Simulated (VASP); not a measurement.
Write the native input for VASP 6.6.1 that does the following.

```
Task                   : molecular dynamics
Functional             : PBE
Potentials or basis    : VASP PAW PBE potentials, release 64 (O, H, Li_sv)
Cutoff                 : 550 eV
k mesh                 : 1 × 1 × 1
Occupations            : fermi-dirac, width 0.05 eV
Spin                   : no spin polarisation
Dipole correction      : no
Further INCAR settings : PREC = Normal; ALGO = Normal; EDIFF = 1e-05; NBANDS = 45; ISYM = 0; MAXMIX = 40; IBRION = 0; POTIM = 0.5; NSW = 40
```

The structure of LiH13O7 lies in POSCAR:

```
LiH13O7
1.0
    6.6282230000      0.0000000000      0.0000000000
    0.0000000000      6.6282230000      0.0000000000
    0.0000000000      0.0000000000      6.6282230000
O H Li
7 13 1
Direct
    0.3759209100      0.1678946000      0.2843238200
    0.4941982600      0.7729860700      0.6755471900
    0.7785409400     -0.1110080300      0.3321825800
    0.8700674600     -0.1545351500      0.7966835900
    0.7696285600      0.4877894800      1.0597814400
    0.5712707700      0.2372088700      0.7766487000
    0.2601013300      0.4450008400      0.7140969700
    0.2443470200      0.1457163300      0.2452081200
    0.3701122100      0.2859790600      0.3677624900
    0.5608251000      0.7799634500      0.8087179100
    0.3873030200      0.6793254200      0.6974313700
    0.7133423300     -0.1574422400      0.4513723700
    0.6808503400     -0.0300081100      0.2719145800
    0.7882662700     -0.0255611500      0.8090541700
    0.9204076300     -0.1385411600      0.6681929800
    0.7968678700      0.5624868300      1.1855217300
    0.7197429700      0.3419463200      1.0734105800
    0.5403069900      0.3787105200      0.7151955400
    0.4492647900      0.2228816100      0.8630148900
    0.2648919900      0.3013653400      0.7308847300
    0.0504630300      0.5473458600     -0.1113410700
```

One way to write it, as run:

INCAR

```
SYSTEM = LiH13O7
  PREC = Normal
  ENCUT = 550
  EDIFF = 1E-5
  ISMEAR = -1
  SIGMA = 0.05
  LREAL = .FALSE.
  LASPH = .TRUE.
  NELM = 120
  ALGO = Normal
  ISIF = 2
  LWAVE = .FALSE.
  LCHARG = .FALSE.
  GGA = PE
  NBANDS = 45
  IBRION = 0
  NSW = 40
  POTIM = 0.5
  TEBEG = 1000.0
  TEEND = 1000.0
  ISYM = 0
  NELMIN = 4
  RANDOM_SEED = 739941 0 0
  MDALGO = 2
  SMASS = 0
  GGA_COMPAT = .FALSE.
  MAXMIX = 40
```

KPOINTS

```
Automatic mesh
0
G
  1 1 1
  0 0 0
```

Potentials or basis: VASP PAW PBE potentials, release 64 (O, H, Li_sv).

Launch:

```console
$ cat potpaw_PBE.64/O/POTCAR potpaw_PBE.64/H/POTCAR potpaw_PBE.64/Li_sv/POTCAR > POTCAR
$ mpirun -np 1 vasp_gam > vasp.out
```

It took 7 min on 1 thread of Intel Xeon 8481C (shared host), peak memory 0.26 GiB.
